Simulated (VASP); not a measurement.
# C in VASP: single point with PBE

Aim: the single point of C with PBE.

Everything below comes from runs of VASP 6.6.1. Logs are shortened: lines on timing, memory, paths and dates and some standing lists are left out, and cuts for length are marked.

**1. The cell of the first run**

The cell holds a slab with vacuum, 19 atoms: a = 7.398 Å, b = 7.398 Å, c = 13.000 Å, α = 90.00°, β = 90.00°, γ = 120.00°.

**2. Single point, PBE, collinear spin**

Input file INCAR:

```
SYSTEM = C
PREC = Accurate ; ENCUT = 520
EDIFF = 1E-6 ; ISMEAR = 0
SIGMA = 0.02 ; LREAL = Auto
LASPH = .TRUE. ; NELM = 150
ALGO = Normal ; ISIF = 2
LWAVE = .FALSE. ; LCHARG = .TRUE.
ISPIN = 2 ; MAGMOM = 0 0 0 0 0 0 0 0 0 0 0 0 0 0 0 0 0 0 0.13
LORBIT = 11 ; GGA = PE
LELF = .TRUE. ; LVHAR = .TRUE.
NBANDS = 57
```

Input file KPOINTS:

```
Automatic mesh
0
G
  2 2 1
  0 0 0
```

Input file POSCAR:

```
C
1.0
    7.3980000000      0.0000000000      0.0000000000
   -3.6990000000      6.4068560000      0.0000000000
    0.0000000000      0.0000000000     13.0000000000
C
19
Direct
   -0.0018181696     -0.0010721327      0.0715066154
    0.2208516297      0.1102904451      0.0743626154
    0.0002501000      0.3355147985      0.0742025385
    0.2229052308      0.4471800209      0.0715816154
    0.0002456347      0.6674866737      0.0678759231
    0.2219942111      0.7792090223      0.0696946923
    0.3280595321     -0.0020674727      0.0779824615
    0.5503416464      0.1049887808      0.1034001538
    0.3337382299      0.3351469114      0.0746016154
    0.5537595189      0.4486642122      0.0751035385
    0.3328986686      0.6671741959      0.0718940769
    0.5558762969      0.7799458892      0.0724623077
    0.6678662032     -0.0013849227      0.0814143077
    0.8871111910      0.1106430361      0.0763181538
    0.6720442863      0.3442156340      0.0972285385
    0.8938666388      0.4484997009      0.0742280000
    0.6663002347      0.6682341542      0.0697404615
    0.8885822342      0.7793082910      0.0699733846
    0.6111145439      0.2372720723      0.2014292308
```

Potentials or basis: VASP PAW PBE potentials, release 64 (C).

The run is started by

```sh
$ cat potpaw_PBE.64/C/POTCAR > POTCAR
$ mpirun -np 1 vasp_std > vasp.out
```

OUTCAR:

```text
SYSTEM = C
   PREC = Accurate
   ENCUT = 520
   EDIFF = 1E-6
   ISMEAR = 0
   LREAL = Auto
   LASPH = .TRUE.
   NELM = 150
   ISIF = 2
   ISPIN = 2
   LORBIT = 11
   GGA = PE

 ion  position               nearest neighbor table
   1  0.998  0.999  0.072-  18 1.41   2 1.43  14 1.43
   2  0.221  0.110  0.074-   7 1.41   1 1.43   9 1.44
   3  0.000  0.336  0.074-  16 1.41   4 1.43  14 1.44
   4  0.223  0.447  0.072-  11 1.41   3 1.43   9 1.43
   5  0.000  0.667  0.068-  16 1.41   6 1.42  18 1.43
   6  0.222  0.779  0.070-   7 1.41   5 1.42  11 1.43
   7  0.328  0.998  0.078-   6 1.41   2 1.41   8 1.46
   8  0.550  0.105  0.103-   7 1.46  13 1.46  19 1.53  15 1.53
   9  0.334  0.335  0.075-  10 1.41   4 1.43   2 1.44
  10  0.554  0.449  0.075-  17 1.41   9 1.41  15 1.46
  11  0.333  0.667  0.072-   4 1.41   6 1.43  12 1.43
  12  0.556  0.780  0.072-  13 1.41  17 1.42  11 1.43
  13  0.668  0.999  0.081-  12 1.41  14 1.41   8 1.46
  14  0.887  0.111  0.076-  13 1.41   1 1.43   3 1.44
  15  0.672  0.344  0.097-  16 1.45  10 1.46  19 1.52   8 1.53
  16  0.894  0.448  0.074-   5 1.41   3 1.41  15 1.45
  17  0.666  0.668  0.070-  10 1.41  12 1.42  18 1.42
  18  0.889  0.779  0.070-   1 1.41  17 1.42   5 1.43
  19  0.611  0.237  0.201-  15 1.52   8 1.53

  LATTYP: Found a hexagonal cell.
 ALAT       =     7.3980000000
 C/A-ratio  =     1.7572316842

  Lattice vectors:

 A1 = (   7.3980000000,   0.0000000000,   0.0000000000)
 A2 = (  -3.6990000000,   6.4068560000,   0.0000000000)
 A3 = (   0.0000000000,   0.0000000000,  13.0000000000)

Analysis of symmetry for initial positions (statically):
=====================================================================
 Subroutine PRICEL returns:
 Original cell was already a primitive cell.

 Routine SETGRP: Setting up the symmetry group for a
 hexagonal supercell.

 Subroutine GETGRP returns: Found  1 space group operations
 (whereof  1 operations were pure point group operations)
 out of a pool of 24 trial point group operations.

The static configuration has the point symmetry C_1 .

Analysis of symmetry for dynamics (positions and initial velocities):
=====================================================================
 Subroutine PRICEL returns:
 Original cell was already a primitive cell.

 Routine SETGRP: Setting up the symmetry group for a
 hexagonal supercell.

 Subroutine GETGRP returns: Found  1 space group operations
 (whereof  1 operations were pure point group operations)
 out of a pool of 24 trial point group operations.

The dynamic configuration has the point symmetry C_1 .

Analysis of structural, dynamic, and magnetic symmetry:
=====================================================================
 Subroutine PRICEL returns:
 Original cell was already a primitive cell.

 Routine SETGRP: Setting up the symmetry group for a
 hexagonal supercell.

 Subroutine GETGRP returns: Found  1 space group operations
 (whereof  1 operations were pure point group operations)
 out of a pool of 24 trial point group operations.

The overall configuration has the point symmetry C_1 .

 Subroutine INISYM returns: Found  1 space group operations
 (whereof  1 operations are pure point group operations),
 and found     1 'primitive' translations

----------------------------------------------------------------------------------------

                                     Primitive cell

  volume of cell :     616.1730

  direct lattice vectors                    reciprocal lattice vectors
     7.398000000  0.000000000  0.000000000     0.135171668  0.078041398  0.000000000
    -3.699000000  6.406856000  0.000000000     0.000000000  0.156082796  0.000000000
     0.000000000  0.000000000 13.000000000     0.000000000  0.000000000  0.076923077

  length of vectors
     7.398000000  7.398000054 13.000000000     0.156082797  0.156082796  0.076923077

  position of ions in fractional coordinates (direct lattice)
     0.998181830  0.998927867  0.071506615
     0.220851630  0.110290445  0.074362615
     0.000250100  0.335514799  0.074202539
     0.222905231  0.447180021  0.071581615
     0.000245635  0.667486674  0.067875923
     0.221994211  0.779209022  0.069694692
[... 11 lines left out ...]
     0.888582234  0.779308291  0.069973385
     0.611114544  0.237272072  0.201429231

  ion indices of the primitive-cell ions
   primitive index   ion index
                 1           1
                 2           2
                 3           3
                 4           4
                 5           5
                 6           6
[... 11 lines left out ...]
                18          18
                19          19

----------------------------------------------------------------------------------------

 KPOINTS: Automatic mesh

Automatic generation of k-mesh.
 Grid dimensions read from file:
 generate k-points for:    2    2    1

 Generating k-lattice:

  Cartesian coordinates                     Fractional coordinates (reciprocal lattice)
     0.067585834  0.039020699  0.000000000     0.500000000 -0.000000000  0.000000000
     0.000000000  0.078041398  0.000000000     0.000000000  0.500000000  0.000000000
     0.000000000  0.000000000  0.076923077     0.000000000  0.000000000  1.000000000

  Length of vectors
     0.078041399  0.078041398  0.076923077

  Shift w.r.t. Gamma in fractional coordinates (k-lattice)
     0.000000000  0.000000000  0.000000000

 Subroutine IBZKPT returns following result:
 ===========================================

 Found      4 irreducible k-points:

 Following reciprocal coordinates:
            Coordinates               Weight
  0.000000  0.000000  0.000000      1.000000
  0.500000  0.000000  0.000000      1.000000
  0.000000  0.500000  0.000000      1.000000
  0.500000  0.500000  0.000000      1.000000
   k-points           NKPTS =      4   k-points in BZ     NKDIM =      4   number of bands    NBANDS=     57
   number of dos      NEDOS =    301   number of ions     NIONS =     19
   total plane-waves  NPLWV = 307328
   dimension x,y,z NGX =    56 NGY =   56 NGZ =   98
   dimension x,y,z NGXF=   112 NGYF=  112 NGZF=  196
   ions per type =              19
   NGX,Y,Z   is equivalent  to a cutoff of  12.58, 12.58, 12.53 a.u.
   NGXF,Y,Z  is equivalent  to a cutoff of  25.17, 25.17, 25.06 a.u.
 SYSTEM =  C
   PREC   = accura    normal or accurate (medium, high low for compatibility)
   ISTART =      0    job   : 0-new  1-cont  2-samecut
   ICHARG =      2    charge: 1-file 2-atom 10-const
   ISPIN  =      2    spin polarized calculation?
   LNONCOLLINEAR =      F non collinear calculations
   LSORBIT =      F    spin-orbit coupling
   LASPH  =      T    aspherical Exc in radial PAW
   ENCUT  =  520.0 eV  38.22 Ry    6.18 a.u.  13.76 13.76 24.17*2*pi/ulx,y,z
   NELM   =    150;   NELMIN=  2; NELMDL= -5     # of ELM steps
   EDIFF  = 0.1E-05   stopping-criterion for ELM
   LREAL  =      T    real-space projection
   EDIFFG = 0.1E-04   stopping-criterion for IOM
   NSW    =      0    number of steps for IOM
   IBRION =     -1    ionic relax: 0-MD 1-quasi-New 2-CG
   NFREE  =      0    steps in history (QN), initial steepest desc. (CG)
   ISIF   =      2    stress and relaxation
   ISYM   =      2    0-nonsym 1-usesym 2-fastsym
   POTIM  = 0.5000    time-step for ionic-motion
   TEBEG  =    0.0;   TEEND  =   0.0 temperature during run
   PSTRESS=    0.0 pullay stress
   NELECT =      76.0000    total number of electrons
   NUPDOWN=      -1.0000    fix difference up-down
   EMIN   =  10.00;   EMAX   =-10.00  energy-range for DOS
   EFERMI =   0.00;   METHOD = LEGACY
   ISMEAR =     0;   SIGMA  =   0.02  broadening in eV -4-tet -1-fermi 0-gaus
   EFERMI_NEDOS =   21; number of points for ismear=-14 and -15
   IALGO  =     38    algorithm
   IMIX   =      4    mixing-type and parameters
     AMIX     =   0.40;   BMIX     =  1.00
     AMIX_MAG =   1.60;   BMIX_MAG =  1.00
  volume/ion in A,a.u.               =      32.43       218.85
  Fermi-wavevector in a.u.,A,eV,Ry     =   0.814914  1.539964  9.035424  0.664085
  Thomas-Fermi vector in A             =   1.924907
   LORBIT       =     11    0 simple, 1 ext, 2 COOP (PROOUT), +10 PAW based schemes
   GGA     = PE    functional components
   LHFCALC =     F    Hartree Fock is set to
   AEXX    =    0.0000 exact exchange contribution
   IVDW    =     0    specifies the selected vdW correction
   LEPSILON=     F    determine dielectric tensor
   LRPA    =     F    only Hartree local field effects (RPA)
 spin polarized calculation
 Gauss-broadening in eV      SIGMA  =   0.02
  energy-cutoff  :      520.00
  volume of cell :      616.17
 maximum number of plane-waves:     16651
 NGX is ok and might be reduce to    56

 number of electron      76.0000002 magnetization       0.5001039

 Free energy of the ion-electron system (eV)
  ---------------------------------------------------
  ext. energy  EPLUGINS =         0.00000000
  ---------------------------------------------------
  free energy    TOTEN  =      -168.66849901 eV

  energy without entropy =     -168.66606546  energy(sigma->0) =     -168.66728223

 E-fermi :  -2.4244     XC(G=0):  -3.5530

 val. band max:       -2.4321111599   @ k =   0.5000   0.0000   0.0000
 cond. band min:      -2.4167373534   @ k =   0.5000   0.5000   0.0000
 fundamental gap:      0.0153738065
 Fermi energy:        -2.4244242545

 spin component 1

 k-point     1 :       0.0000    0.0000    0.0000
  band No.  band energies     occupation
      1     -22.1069      1.00000
      2     -20.3556      1.00000
      3     -19.3604      1.00000
      4     -19.3103      1.00000
      5     -19.2400      1.00000
      6     -19.1875      1.00000
[... 42 lines left out ...]
     49       3.2321      0.00000
     50       4.2040      0.00000
[... 157 lines left out ...]
     49       3.6309      0.00000
     50       3.9508      0.00000
 Fermi energy:        -2.4244242545

 spin component 2

 k-point     1 :       0.0000    0.0000    0.0000
  band No.  band energies     occupation
      1     -22.0657      1.00000
      2     -20.2852      1.00000
      3     -19.3446      1.00000
      4     -19.2945      1.00000
      5     -19.2167      1.00000
      6     -19.1826      1.00000
[... 42 lines left out ...]
     49       3.2196      0.00000
     50       4.2308      0.00000
[... 157 lines left out ...]
     49       3.6553      0.00000
     50       3.9681      0.00000
 [bands above 50 left out]

------------------------ aborting loop because EDIFF is reached ----------------------------------------

  FORCE on cell =-STRESS in cart. coord.  units (eV):
  Direction    XX          YY          ZZ          XY          YZ          ZX
  --------------------------------------------------------------------------------------
  -------------------------------------------------------------------------------------
  Total        5.7078497      3.4310115      0.0340175      0.2733685     -0.3345916      0.1521982
  in kB       14.8415914      8.9213405      0.0884527      0.7108147     -0.8700074      0.3957468
  external PRESSURE =       7.9504615 kB  Pullay stress =       0.0000000 kB

 VOLUME and BASIS-vectors are now :
 -----------------------------------------------------------------------------
  energy-cutoff  :      520.00
  volume of cell :      616.17
      direct lattice vectors                 reciprocal lattice vectors
     7.398000000  0.000000000  0.000000000     0.135171668  0.078041398  0.000000000
    -3.699000000  6.406856000  0.000000000     0.000000000  0.156082796  0.000000000
     0.000000000  0.000000000 13.000000000     0.000000000  0.000000000  0.076923077

 POSITION                                       TOTAL-FORCE (eV/Angst)
 -----------------------------------------------------------------------------------
      3.68952      6.39999      0.92959         0.001399      0.105180     -0.030104
      1.22590      0.70661      0.96671         0.028986      0.054673      0.026169
     -1.23922      2.14959      0.96463         0.042189     -0.034623      0.034094
     -0.00507      2.86502      0.93056         0.028346     -0.015229     -0.033208
     -2.46722      4.27649      0.88239        -0.012836      0.082072     -0.016206
     -1.23998      4.99228      0.90603        -0.007387     -0.052080      0.004427
[... 11 lines left out ...]
      3.69107      4.99292      0.90965         0.092548      0.017751      0.015504
      3.64336      1.52017      2.61858         0.129916     -0.214748      0.084868
 -----------------------------------------------------------------------------------
    total drift:                               -0.010952      0.012995      0.008879

  FREE ENERGIE OF THE ION-ELECTRON SYSTEM (eV)
  ---------------------------------------------------
  free  energy   TOTEN  =      -168.6684990096 eV

  energy  without entropy=     -168.6660654561  energy(sigma->0) =     -168.66728223

 total charge

# of ion       s       p       d       tot
------------------------------------------
    1        0.863   1.791   0.000   2.654
    2        0.861   1.785   0.000   2.646
    3        0.862   1.782   0.000   2.644
    4        0.863   1.790   0.000   2.653
    5        0.866   1.787   0.000   2.653
    6        0.866   1.791   0.000   2.657
[... 11 lines left out ...]
   18        0.862   1.799   0.000   2.661
   19        0.987   1.292   0.000   2.279
--------------------------------------------------
tot         16.488  33.477   0.000  49.965

 magnetization (x)

# of ion       s       p       d       tot
------------------------------------------
    1       -0.000  -0.004   0.000  -0.004
    2        0.001   0.022   0.000   0.023
    3       -0.000   0.003   0.000   0.003
    4        0.000   0.001   0.000   0.001
    5        0.000   0.002   0.000   0.003
    6        0.001   0.010   0.000   0.011
[... 11 lines left out ...]
   18        0.000   0.002   0.000   0.002
   19        0.011   0.157   0.000   0.167
--------------------------------------------------
tot          0.021   0.240   0.000   0.262
```

Wall time 14 min (1 thread of Intel Xeon 8259CL, shared host); peak memory 0.9 GiB.

Results:

* Free energy: -168.6685 eV
* Largest force: 0.265 eV/Å
* Net moment: 0.50 μB per cell
* Site moments: C -0.00, +0.02, +0.00, +0.01, -0.01, +0.17 (each value once) μB
* Valence electrons inside the program's atomic spheres: C 2.65, 2.64, 2.66, 2.63, 2.28 (each value once)

Forces in eV/Å, atoms in the order of the input:
```
C    0.001  0.105 -0.030
C    0.029  0.055  0.026
C    0.042 -0.035  0.034
C    0.028 -0.015 -0.033
C   -0.013  0.082 -0.016
C   -0.007 -0.052  0.004
C   -0.078  0.088 -0.035
C   -0.111 -0.016  0.023
C    0.033  0.044  0.006
C   -0.153 -0.048 -0.002
C    0.027 -0.036  0.003
C   -0.035 -0.110 -0.049
C    0.074  0.014 -0.066
C    0.068  0.085 -0.002
C   -0.100  0.079  0.039
C    0.078 -0.007  0.032
C   -0.105 -0.036 -0.033
C    0.093  0.018  0.016
C    0.130 -0.215  0.085
```

Caveat: the k points lie up to 0.49 Å⁻¹ apart; there is no dipole correction, which matters where the two faces differ.
